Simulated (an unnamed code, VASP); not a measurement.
# Two plane-wave programs on HPbNO4

Contents of INCAR:

```
ALGO = Normal
EDIFF = 1E-6
ENCUT = 520
GGA = PE
ISIF = 2
ISMEAR = -1
LASPH = True
LCHARG = False
LREAL = False
LWAVE = False
NBANDS = 57
NELM = 100
PREC = Accurate
SIGMA = 0.05
```

The input KPOINTS:

```
k-points
0
Gamma
  5 6 4
```

Contents of POSCAR:

```
HPbNO4
1.0
    6.8587700000      0.0000000000      0.0000000000
    0.0000000000      4.2286500000      0.0000000000
   -3.3910100000      0.0000000000      7.2745900000
H Pb N O
2 2 2 8
Direct
    0.2188380000      0.7408940000      0.5112740000
    0.7731160000      0.2406080000      0.4957300000
    0.3092630000      0.2551920000      0.2852080000
    0.6983600000      0.7426560000      0.7124100000
    0.2070430000      0.7371490000      0.8353500000
    0.7869660000      0.2599090000      0.1639540000
    0.3219840000      0.7460590000      0.4515100000
    0.4051140000      0.7534600000      0.8645820000
    0.1517960000      0.7546150000      0.9660210000
    0.0683680000      0.7542860000      0.6727110000
    0.6557830000      0.2421270000      0.5447550000
    0.5896100000      0.2517330000      0.1276590000
    0.8442550000      0.2654020000      0.0351990000
    0.9251130000      0.2493310000      0.3254960000
```

File input.yaml:

```yaml
crystal:
  lattice:
    - [6.85877, 0.0, 0.0]
    - [0.0, 4.22865, 0.0]
    - [-3.39101, 0.0, 7.27459]
  atoms:
    - { symbol: H, position: [0.218838, 0.740894, 0.511274] }
    - { symbol: H, position: [0.773116, 0.240608, 0.49573] }
    - { symbol: Pb, position: [0.309263, 0.255192, 0.285208] }
    - { symbol: Pb, position: [0.69836, 0.742656, 0.71241] }
    - { symbol: "N", position: [0.207043, 0.737149, 0.83535] }
    - { symbol: "N", position: [0.786966, 0.259909, 0.163954] }
    - { symbol: O, position: [0.321984, 0.746059, 0.45151] }
    - { symbol: O, position: [0.405114, 0.75346, 0.864582] }
    - { symbol: O, position: [0.151796, 0.754615, 0.966021] }
    - { symbol: O, position: [0.068368, 0.754286, 0.672711] }
    - { symbol: O, position: [0.655783, 0.242127, 0.544755] }
    - { symbol: O, position: [0.58961, 0.251733, 0.127659] }
    - { symbol: O, position: [0.844255, 0.265402, 0.035199] }
    - { symbol: O, position: [0.925113, 0.249331, 0.325496] }
hamiltonian:
  xc: pbe
  pseudopotentials: { kind: paw }
kpoints:
  mp_grid: { grid: [5, 6, 4] }
scf:
  occupations: { method: fermi_dirac, width: 0.05 }
output:
  forces: true
  stress: true
  eigenvalues: true
```

Change from the starting cell: atoms moved at random, drawn with an rms of 0.05 Å.

Alike in both runs: task single point; functional PBE; k mesh 5 × 6 × 4; occupations fermi-dirac, width 0.05 eV; no spin polarisation.

|  | VASP | unnamed code |
| --- | --- | --- |
| version | VASP 6.6.1 | unnamed code |
| potentials or method | VASP PAW PBE potentials, release 64 (H, Pb_d, N, O) | unnamed-code PAW |
| plane-wave cutoff (eV) | 520 | 420 |
| valence electrons in the cell | 88 | 88 |

```tsv
	VASP	unnamed code	unnamed code less VASP
gap on the k mesh at the Fermi level (eV)	2.95	2.97	+0.022
least direct gap on the mesh (eV)	3.08	3.10	+0.022
pressure (GPa)	1.2	0.6	-0.61
traceless stress, the component that is largest in VASP (GPa)	3.29	2.85	-0.432
rms of the force components (eV/Å)	0.922	0.867	-0.0551
```

Atom by atom the forces differ by 0.160 eV/Å (rms over components).

Neither program's run includes spin-orbit coupling. Noted on VASP's run: the standard files for N, O and F lose accuracy on very short bonds. Noted on the unnamed code's run: odd divisions of the mesh miss points on the zone boundary, where band edges often lie, so the gap on the mesh can be too wide.

Run times:

|  | VASP | unnamed code |
| --- | --- | --- |
| wall time | not given | 11 s |
| run on | 1 core | 8 threads |
| processor | Intel Xeon 8481C | Arm Neoverse V1 |
| launch command | `mpirun -np 1 vasp_std > vasp.out` | `dft run input.yaml --threads 8 --pin off --max-ram 20480MiB --backend cpu --events-out ev --progress --plain --runs-dir out` |

Each time is that of a single run on a host shared with other jobs, which can slow it. A run may also have computed things that aren't shown. The unnamed code was a development build.
